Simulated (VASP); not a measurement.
# PdSeO in VASP: notebook, part 2 of 2

VASP 6.6.1. Earlier steps stand in the parts before.

## Step 3: Relaxation of cell and atoms, PBEsol

This run uses another cell than the first one.

INCAR

```
SYSTEM = PdSeO
  PREC = Accurate
  ENCUT = 700
  EDIFF = 1E-7
  ISMEAR = -1
  SIGMA = 0.02
  LREAL = .False.
  LASPH = .True.
  NELM = 120
  ALGO = Normal
  ISIF = 3
  LWAVE = .False.
  LCHARG = .False.
  LDIPOL = .True.
  IDIPOL = 3
  DIPOL = 0.5 0.5 0.307
  GGA = PS
  IBRION = 2
  NSW = 80
  EDIFFG = -0.005
  GGA_COMPAT = .False.
  NELMIN = 4
  NELMDL = -8
  LATTICE_CONSTRAINTS = .TRUE. .TRUE. .FALSE.
```

KPOINTS

```
regular mesh
0
Gamma
  12 12 1
  0 0 0
```

POSCAR

```
PdSeO
1.0
    3.4227213748      0.0000000000      0.0000000000
   -1.7113606874      2.9641636606      0.0000000000
    0.0000000000      0.0000000000     29.3526821848
Pd O Se
1 1 1
Direct
    0.0000000000      0.0000000000      0.3115159034
    0.3333333333      0.6666666667      0.3433865253
    0.6666666667      0.3333333333      0.2649453668
```

Potentials or basis: VASP PAW PBE potentials, release 64 (Pd, O, Se).

Command:

```console
$ cat potpaw_PBE.64/Pd/POTCAR potpaw_PBE.64/O/POTCAR potpaw_PBE.64/Se/POTCAR > POTCAR
$ mpirun -np 1 vasp_std > vasp.out
```

OUTCAR:

```text
SYSTEM = PdSeO
   PREC = Accurate
   ENCUT = 700
   EDIFF = 1E-7
   ISMEAR = -1
   LREAL = .False.
   LASPH = .True.
   NELM = 120
   ISIF = 3
   GGA = PS
   IBRION = 2
   NSW = 80
   EDIFFG = -0.005
   NELMIN = 4
   NELMDL = -8

 ion  position               nearest neighbor table
   1  0.000  0.000  0.312-   2 2.19   2 2.19   2 2.19   3 2.40   3 2.40   3 2.40
   2  0.333  0.667  0.343-   1 2.19   1 2.19   1 2.19
   3  0.667  0.333  0.265-   1 2.40   1 2.40   1 2.40

  LATTYP: Found a hexagonal cell.
 ALAT       =     3.4227213748
 C/A-ratio  =     8.5758316178

  Lattice vectors:

 A1 = (   3.4227213748,   0.0000000000,   0.0000000000)
 A2 = (  -1.7113606874,   2.9641636606,   0.0000000000)
 A3 = (   0.0000000000,   0.0000000000,  29.3526821848)

Analysis of symmetry for initial positions (statically):
=====================================================================
 Subroutine PRICEL returns:
 Original cell was already a primitive cell.

 Routine SETGRP: Setting up the symmetry group for a
 hexagonal supercell.

 Subroutine GETGRP returns: Found  6 space group operations
 (whereof  6 operations were pure point group operations)
 out of a pool of 24 trial point group operations.

The static configuration has the point symmetry C_3v.

[... 348 lines left out ...]
 Free energy of the ion-electron system (eV)
  ---------------------------------------------------
  ext. energy  EPLUGINS =         0.00000000
  ---------------------------------------------------
  free energy    TOTEN  =       -15.41361126 eV

  energy without entropy =      -15.41360714  energy(sigma->0) =      -15.41360920

 E-fermi :  -4.3759     XC(G=0):  -2.1566

 val. band max:       -4.5795862161   @ k =   0.1667   0.0833   0.0000
 cond. band min:      -4.2175654169   @ k =   0.3333   0.3333   0.0000
 fundamental gap:      0.3620207992
 Fermi energy:        -4.3759287628

 k-point     1 :       0.0000    0.0000    0.0000
  band No.  band energies     occupation
      1     -21.5509      2.00000
      2     -18.5795      2.00000
      3     -10.0640      2.00000
      4     -10.0640      2.00000
      5      -9.8788      2.00000
      6      -7.5766      2.00000
      7      -7.5766      2.00000
      8      -6.4571      2.00000
      9      -4.9872      2.00000
     10      -4.9872      2.00000
     11      -4.9433      2.00000
     12      -1.8265      0.00000
     13      -1.8265      0.00000
     14      -0.1588      0.00000
[... 313 lines left out ...]
      4      -9.4592      2.00000
      5      -9.1057      2.00000
      6      -8.5338      2.00000
      7      -7.8853      2.00000
      8      -7.6527      2.00000
      9      -6.2102      2.00000
     10      -6.0668      2.00000
     11      -5.2076      2.00000
     12      -4.2176      0.00073
     13      -2.2980      0.00000
     14       2.8891      0.00000
     15       3.5641      0.00000

------------------------ aborting loop because EDIFF is reached ----------------------------------------

 vacuum level on the upper side and lower side of the slab       (xc-potential included)         1.292        -1.394

  FORCE on cell =-STRESS in cart. coord.  units (eV):
  Direction    XX          YY          ZZ          XY          YZ          ZX
  --------------------------------------------------------------------------------------
  -------------------------------------------------------------------------------------
  Total        0.0021861      0.0021861     -0.0268962      0.0000000     -0.0000000     -0.0000000
  in kB        0.0121758      0.0121758     -0.1498038      0.0000000     -0.0000000     -0.0000000
  external PRESSURE =      -0.0418174 kB  Pullay stress =       0.0000000 kB
[... 18 lines left out ...]
  FREE ENERGIE OF THE ION-ELECTRON SYSTEM (eV)
  ---------------------------------------------------
  free  energy   TOTEN  =       -15.4136112598 eV

  energy  without entropy=      -15.4136071365  energy(sigma->0) =      -15.41360920

 reached required accuracy - stopping structural energy minimisation

 vacuum level on the upper side and lower side of the slab         3.155         0.425
```

OSZICAR:

```text
N       E                     dE             d eps       ncg     rms          rms(c)
DAV:   1     0.205589518958E+03    0.20559E+03   -0.84105E+03   570   0.131E+03
DAV:   2     0.797618482686E+01   -0.19761E+03   -0.19110E+03   950   0.219E+02
DAV:   3    -0.180202423402E+02   -0.25996E+02   -0.25676E+02   689   0.101E+02
[... 182 lines left out ...]
DAV:   2    -0.154136138425E+02    0.10919E-05   -0.59633E-05   654   0.625E-02    0.113E-02
DAV:   3    -0.154136120329E+02    0.18096E-05   -0.40981E-05   628   0.326E-02    0.896E-03
DAV:   4    -0.154136113108E+02    0.72211E-06   -0.59962E-06   648   0.160E-02    0.332E-03
DAV:   5    -0.154136112415E+02    0.69273E-07   -0.10965E-06   738   0.112E-02    0.172E-03
DAV:   6    -0.154136112598E+02   -0.18249E-07   -0.92818E-08   495   0.315E-03
  15 F= -.15413611E+02 E0= -.15413609E+02  d E =-.636099E-05
```

Run time: 21 min. Hardware: 1 thread of AMD EPYC 7R13 (Zen 3), shared host; peak memory 0.66 GiB.

What came out:

```yaml
Free_energy: -15.4136 eV
Relaxed_cell: a = 3.364 Å, b = 3.364 Å, c = 29.353 Å, α = 90.00°, β = 90.00°, γ = 120.00°
Space_group_after_relaxing_to_0.1_Å: P3m1 (No. 156)
Energy_gained_by_relaxing: 10.7 meV/atom
Ionic_steps: 15
Band_gap_on_the_k_mesh: 0.36 eV (least direct gap 0.99 eV)
```

The path:
```csv
step,energy change (eV),largest force (eV/Å),pressure (GPa),volume (Å³)
1,0.0000,0.4950,-0.83,297.80
2,0.0020,0.7661,0.96,281.02
3,-0.0312,0.1540,-0.02,289.32
4,-0.0312,0.1602,0.00,289.15
5,-0.0318,0.0513,0.01,288.60
6,-0.0319,0.0312,0.01,288.70
7,-0.0319,0.0199,-0.01,288.71
8,-0.0319,0.0138,-0.04,288.73
9,-0.0319,0.0116,-0.03,288.73
10,-0.0320,0.0080,-0.03,288.61
11,-0.0320,0.0026,-0.02,288.25
12,-0.0320,0.0244,0.00,287.54
13,-0.0321,0.0173,-0.01,287.77
14,-0.0321,0.0079,-0.01,287.71
15,-0.0321,0.0009,0.00,287.66
```

Final structure:
```
CELL_PARAMETERS angstrom
3.36396 0.00000 0.00000
-1.68198 2.91327 0.00000
0.00000 0.00000 29.35268
ATOMIC_POSITIONS crystal
Pd 0.00000 0.00000 0.31161
O 0.33333 0.66667 0.34325
Se 0.66667 0.33333 0.26499
```

Caveat: the relaxation moved the vacuum too, so the length across it says nothing of the material; the PAW data sets were made with another functional, which shifts forces and pressure a little.

## Step 4: Relaxation of cell and atoms, LDA

This run uses another cell than the first one.

INCAR

```
ALGO = Normal ; DIPOL = 0.5 0.5 0.307
EDIFF = 1E-7 ; EDIFFG = -0.005
ENCUT = 700 ; GGA_COMPAT = False
IBRION = 2 ; IDIPOL = 3
ISIF = 3 ; ISMEAR = -1
LASPH = True ; LATTICE_CONSTRAINTS = .TRUE. .TRUE. .FALSE.
LCHARG = False ; LDIPOL = True
LREAL = False ; LWAVE = False
NELM = 120 ; NELMDL = -8
NELMIN = 4 ; NSW = 80
PREC = Accurate ; SIGMA = 0.02
```

KPOINTS

```
k-points
0
Gamma
  12 12 1
```

POSCAR is that of step 3.

Potentials or basis: VASP PAW LDA potentials, release 64 (Pd, O, Se).

Command:

```console
$ cat potpaw_LDA.64/Pd/POTCAR potpaw_LDA.64/O/POTCAR potpaw_LDA.64/Se/POTCAR > POTCAR
$ mpirun -np 1 vasp_std > vasp.out
```

Wall time 16 min (1 thread of AMD EPYC 7R13 (Zen 3), shared host); peak memory 0.52 GiB.

The run converged. Its results:

- Free energy: -16.6093 eV
- Relaxed cell: a = 3.337 Å, b = 3.337 Å, c = 29.353 Å, α = 90.00°, β = 90.00°, γ = 120.00°
- Space group after relaxing (to 0.1 Å): P3m1 (No. 156)
- Energy gained by relaxing: 28.4 meV/atom
- Ionic steps: 12
- Largest force after relaxing: 0.005 eV/Å
- Band gap on the k mesh: 0.32 eV (least direct gap 0.94 eV)

Forces on the atoms (eV/Å):
```
Pd   0.000  0.000  0.004
O    0.000  0.000  0.001
Se   0.000  0.000 -0.005
```

Step by step:
```tsv
step	energy change (eV)	largest force (eV/Å)	pressure (GPa)	volume (Å³)
1	0.0000	0.8004	-1.35	297.80
2	0.0176	1.3675	1.83	270.79
3	-0.0830	0.2833	-0.03	284.38
4	-0.0831	0.2926	0.00	284.11
5	-0.0849	0.0889	0.01	283.41
6	-0.0851	0.0252	0.01	283.58
7	-0.0851	0.0240	0.01	283.57
8	-0.0852	0.0131	-0.01	283.66
9	-0.0852	0.0116	-0.02	283.67
10	-0.0852	0.0071	-0.01	283.55
11	-0.0852	0.0186	-0.01	283.19
12	-0.0852	0.0046	0.00	283.04
```

Final structure:
```cif
data_structure
_symmetry_space_group_name_H-M 'P 1'
_symmetry_Int_Tables_number 1
_cell_length_a 3.3368
_cell_length_b 3.3368
_cell_length_c 29.3527
_cell_angle_alpha 90.000
_cell_angle_beta 90.000
_cell_angle_gamma 120.000
_cell_volume 283.04
loop_
_atom_site_label
_atom_site_type_symbol
_atom_site_fract_x
_atom_site_fract_y
_atom_site_fract_z
_atom_site_occupancy
Pd1 Pd 0.00000 0.00000 0.31174 1
O1 O 0.33333 0.66667 0.34280 1
Se1 Se 0.66667 0.33333 0.26531 1
```

Levels at points of the mesh, in eV from the valence-band top:
| k point | band 8 | band 9 | band 10 | band 11 | band 12 | band 13 | band 14 | band 15 |
| --- | --- | --- | --- | --- | --- | --- | --- | --- |
| (0.00, 0.00, 0.00) | -1.97 | -0.43 | -0.43 | -0.38 | 2.83 | 2.83 | 4.41 | 5.45 |
| (0.50, 0.00, 0.00) | -2.72 | -1.90 | -1.85 | -0.92 | 1.72 | 2.31 | 6.00 | 6.86 |

Caveat: the relaxation moved the vacuum too, so the length across it says nothing of the material.

## Step 5: Relaxation of cell and atoms, PBEsol

This run uses another cell than the first one.

INCAR

```
SYSTEM = PdSeO
PREC = Accurate
ENCUT = 700
EDIFF = 1E-7
ISMEAR = -1
SIGMA = 0.02
LREAL = .False.
LASPH = .True.
NELM = 120
ALGO = Normal
ISIF = 3
LWAVE = .False.
LCHARG = .False.
LDIPOL = .True.
IDIPOL = 3
DIPOL = 0.5 0.5 0.307
GGA = PS
IBRION = 2
NSW = 80
EDIFFG = -0.005
GGA_COMPAT = .False.
NELMIN = 4
NELMDL = -8
LATTICE_CONSTRAINTS = .TRUE. .TRUE. .FALSE.
```

KPOINTS

```
regular mesh
0
Gamma
  12 12 1
  0 0 0
```

POSCAR

```
PdSeO
1.0
    3.4227244329      0.0000000000      0.0000000000
   -1.7113622164      2.9641663090      0.0000000000
    0.0000000000      0.0000000000     29.3526821848
Pd O Se
1 1 1
Direct
    0.0000000000      0.0000000000      0.3115159469
    0.3333333333      0.6666666667      0.3433863491
    0.6666666667      0.3333333333      0.2649454995
```

Potentials or basis: VASP PAW PBE potentials, release 64 (Pd, O, Se).

Command:

```console
$ cat potpaw_PBE.64/Pd/POTCAR potpaw_PBE.64/O/POTCAR potpaw_PBE.64/Se/POTCAR > POTCAR
$ mpirun -np 1 vasp_std > vasp.out
```

Run time: 20 min. Hardware: 1 thread of AMD EPYC 7R13 (Zen 3), shared host; peak memory 0.66 GiB.

The run converged. Its results:

```yaml
Free_energy: -15.4136 eV
Relaxed_cell: a = 3.364 Å, b = 3.364 Å, c = 29.353 Å, α = 90.00°, β = 90.00°, γ = 120.00°
Space_group_after_relaxing_to_0.1_Å: P3m1 (No. 156)
Energy_gained_by_relaxing: 10.7 meV/atom
Ionic_steps: 15
Band_gap_on_the_k_mesh: 0.36 eV (least direct gap 0.99 eV)
```

The path:
```csv
step,energy change (eV),largest force (eV/Å),pressure (GPa),volume (Å³)
1,0.0000,0.4950,-0.83,297.80
2,0.0020,0.7662,0.95,281.02
3,-0.0312,0.1540,-0.02,289.32
4,-0.0312,0.1602,0.00,289.15
5,-0.0318,0.0513,0.01,288.60
6,-0.0319,0.0313,0.01,288.70
7,-0.0319,0.0199,-0.01,288.71
8,-0.0319,0.0140,-0.04,288.73
9,-0.0319,0.0117,-0.03,288.73
10,-0.0320,0.0081,-0.03,288.61
11,-0.0320,0.0025,-0.02,288.25
12,-0.0320,0.0242,0.00,287.54
13,-0.0321,0.0172,-0.01,287.77
14,-0.0321,0.0079,-0.01,287.71
15,-0.0321,0.0009,0.00,287.66
```

Final structure:
```
Pd O Se
1.0
     3.36396    0.00000    0.00000
    -1.68198    2.91327    0.00000
     0.00000    0.00000   29.35268
Pd O Se
1 1 1
Direct
  0.00000 0.00000 0.31161
  0.33333 0.66667 0.34325
  0.66667 0.33333 0.26500
```

Levels at points of the mesh, in eV from the valence-band top:
```tsv
k point	band 7	band 8	band 9	band 10	band 11	band 12	band 13	band 14	band 15
(0.00, 0.00, 0.00)	-3.00	-1.88	-0.41	-0.41	-0.36	2.75	2.75	4.42	5.31
(0.50, 0.00, 0.00)	-2.82	-2.62	-1.85	-1.79	-0.91	1.69	2.26	6.05	6.88
```

Caveat: the relaxation moved the vacuum too, so the length across it says nothing of the material; the PAW data sets were made with another functional, which shifts forces and pressure a little.

## Step 6: Relaxation of cell and atoms, LDA

This run uses another cell than the first one.

INCAR

```
SYSTEM = PdSeO
PREC = Accurate
ENCUT = 700
EDIFF = 1E-7
ISMEAR = -1
SIGMA = 0.02
LREAL = .FALSE.
LASPH = .TRUE.
NELM = 120
ALGO = Normal
ISIF = 3
LWAVE = .FALSE.
LCHARG = .FALSE.
LDIPOL = .TRUE.
IDIPOL = 3
DIPOL = 0.5 0.5 0.307
IBRION = 2
NSW = 80
EDIFFG = -0.005
GGA_COMPAT = .FALSE.
NELMIN = 4
NELMDL = -8
LATTICE_CONSTRAINTS = .TRUE. .TRUE. .FALSE.
```

KPOINTS

```
regular mesh
0
G
  12 12 1
  0 0 0
```

POSCAR is that of step 5.

Potentials or basis: VASP PAW LDA potentials, release 64 (Pd, O, Se).

Command:

```console
$ cat potpaw_LDA.64/Pd/POTCAR potpaw_LDA.64/O/POTCAR potpaw_LDA.64/Se/POTCAR > POTCAR
$ mpirun -np 1 vasp_std > vasp.out
```

It took 16 min on 1 thread of AMD EPYC 7R13 (Zen 3), shared host; peak memory 0.51 GiB.

It converged, with:

```yaml
Free_energy: -16.6093 eV
Relaxed_cell: a = 3.337 Å, b = 3.337 Å, c = 29.353 Å, α = 90.00°, β = 90.00°, γ = 120.00°
Space_group_after_relaxing_to_0.1_Å: P3m1 (No. 156)
Energy_gained_by_relaxing: 28.4 meV/atom
Ionic_steps: 12
Largest_force_after_relaxing: 0.005 eV/Å
Band_gap_on_the_k_mesh: 0.32 eV (least direct gap 0.94 eV)
```

Forces on the atoms (eV/Å):
```
Pd   0.000  0.000  0.004
O    0.000  0.000  0.001
Se   0.000  0.000 -0.005
```

Step by step:
```
step  energy change (eV)  largest force (eV/Å)  pressure (GPa)  volume (Å³)
   1              0.0000                0.8004           -1.35       297.80
   2              0.0176                1.3675            1.83       270.79
   3             -0.0830                0.2833           -0.03       284.38
   4             -0.0831                0.2926            0.00       284.11
   5             -0.0849                0.0889            0.01       283.41
   6             -0.0851                0.0252            0.01       283.58
   7             -0.0851                0.0240            0.01       283.57
   8             -0.0852                0.0131           -0.01       283.66
   9             -0.0852                0.0116           -0.02       283.67
  10             -0.0852                0.0071           -0.01       283.55
  11             -0.0852                0.0187           -0.01       283.19
  12             -0.0852                0.0045            0.00       283.04
```

Final structure:
```cif
data_structure
_symmetry_space_group_name_H-M 'P 1'
_symmetry_Int_Tables_number 1
_cell_length_a 3.3368
_cell_length_b 3.3368
_cell_length_c 29.3527
_cell_angle_alpha 90.000
_cell_angle_beta 90.000
_cell_angle_gamma 120.000
_cell_volume 283.04
loop_
_atom_site_label
_atom_site_type_symbol
_atom_site_fract_x
_atom_site_fract_y
_atom_site_fract_z
_atom_site_occupancy
Pd1 Pd 0.00000 0.00000 0.31174 1
O1 O 0.33333 0.66667 0.34280 1
Se1 Se 0.66667 0.33333 0.26531 1
```

Levels at points of the mesh, in eV from the valence-band top:
```
           k point  band 7  band 8  band 9  band 10  band 11  band 12  band 13  band 14  band 15
(0.00, 0.00, 0.00)   -3.10   -1.97   -0.43    -0.43    -0.38     2.83     2.83     4.41     5.45
(0.50, 0.00, 0.00)   -2.91   -2.72   -1.90    -1.85    -0.92     1.72     2.31     6.00     6.86
```

Caveat: the relaxation moved the vacuum too, so the length across it says nothing of the material.

## Step 7: The runs side by side

| level | potentials or basis | cell | gap on the mesh (eV) | relaxed volume (Å³/atom) |
| --- | --- | --- | --- | --- |
| PBE | VASP PAW PBE potentials, release 64 (Pd, O, Se) | relaxed from a = 3.416, b = 3.416, c = 18.000 Å, angles 90.0, 90.0, 120.0°, 3 atoms, atomic positions A | 0.42 | 60.85 |
| PBEsol | VASP PAW PBE potentials, release 64 (Pd, O, Se) | relaxed from a = 3.423, b = 3.423, c = 29.353 Å, angles 90.0, 90.0, 120.0°, 3 atoms, atomic positions B | 0.36 | 95.89 |
| LDA | VASP PAW LDA potentials, release 64 (Pd, O, Se) | relaxed from a = 3.423, b = 3.423, c = 29.353 Å, angles 90.0, 90.0, 120.0°, 3 atoms, atomic positions B | 0.32 | 94.35 |

Alike in all rows: task relaxation of cell and atoms; no spin polarisation; k mesh 12 × 12 × 1; cutoff (eV) 700; smearing fermi-dirac 0.02 eV.

Caveats: the relaxation moved the vacuum too, so the length across it says nothing of the material; the PAW data sets were made with another functional, which shifts forces and pressure a little (at least some runs).

Absolute energies hang on the potentials; compare differences alone.
